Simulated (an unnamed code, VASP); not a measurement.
## One calculation of ScAl3, two programs

File INCAR:

```
SYSTEM = ScAl3
ALGO = Fast ; EDIFF = 1E-6
ENCUT = 520 ; GGA = PE
ISIF = 2 ; ISMEAR = 0
LASPH = .True. ; LCHARG = .True.
LELF = .True. ; LREAL = .False.
LVHAR = .True. ; LWAVE = .False.
NBANDS = 18 ; NELM = 100
PREC = Accurate ; SIGMA = 0.1
```

The input KPOINTS:

```
k-points
0
Gamma
  10 10 10
  0 0 0
```

File POSCAR:

```
ScAl3
1.0
    4.1459800768      0.0000000000      0.0000000000
    0.0000000000      4.1459800768      0.0000000000
    0.0000000000      0.0000000000      4.1459800768
Sc Al
1 3
Direct
    0.0000000000      0.0000000000      0.0000000000
    0.5000000000      0.0000000000      0.5000000000
    0.0000000000      0.5000000000      0.5000000000
    0.5000000000      0.5000000000      0.0000000000
```

Input for the unnamed code:

```yaml
crystal:
  lattice:
    - [4.1459800768, 0.0, 0.0]
    - [0.0, 4.1459800768, 0.0]
    - [0.0, 0.0, 4.1459800768]
  atoms:
    - { symbol: Sc, position: [0.0, 0.0, 0.0] }
    - { symbol: Al, position: [0.5, 0.0, 0.5] }
    - { symbol: Al, position: [0.0, 0.5, 0.5] }
    - { symbol: Al, position: [0.5, 0.5, 0.0] }
basis:
  ecutwfc: 420
kpoints:
  mp_grid: { grid: [10, 10, 10] }
hamiltonian:
  xc: pbe
scf:
  occupations: { method: gaussian, width: 0.1 }
output:
  forces: true
  stress: true
  eigenvalues: true
```

Alike in both runs: task single point; functional PBE; k mesh 10 × 10 × 10; occupations gaussian, width 0.1 eV; no spin polarisation.

|  | VASP | unnamed code |
| --- | --- | --- |
| version | VASP 6.6.1 | unnamed code |
| potentials or method | VASP PAW PBE potentials, release 64 (Sc_sv, Al) | scalar-relativistic, plane waves, PAW |
| plane-wave cutoff (eV) | 520 | 420 |
| valence electrons in the cell | 20 | 20 |

The unnamed code gave:

| Quantity | Value |
| --- | --- |
| gap on the k mesh at the Fermi level (eV) | none |
| pressure (GPa) | -2.4 |

Problem. Estimate VASP's values.

Solution. gap on the k mesh at the Fermi level (eV): none; pressure (GPa): -2.5.

A gap of «none» marks a metal or a gap that the smearing closes.

Run times:

|  | unnamed code | VASP |
| --- | --- | --- |
| wall time | 4 s | not given |
| run on | 1 thread | 1 core |
| processor | AMD EPYC 7R43 (Zen 3) | Intel Xeon Platinum 8259CL (Skylake/Cascade Lake) |
| launch command | `dft run input.yaml --threads 1 --pin off --max-ram 2560MiB --backend cpu --events-out ev --progress --plain --runs-dir out` | `mpirun -np 1 vasp_std > vasp.out` |

Each run was timed once on a host shared with other jobs, which can slow it. A time includes anything else that the run computed. The unnamed code was a development build. These times show the scale of the cost.
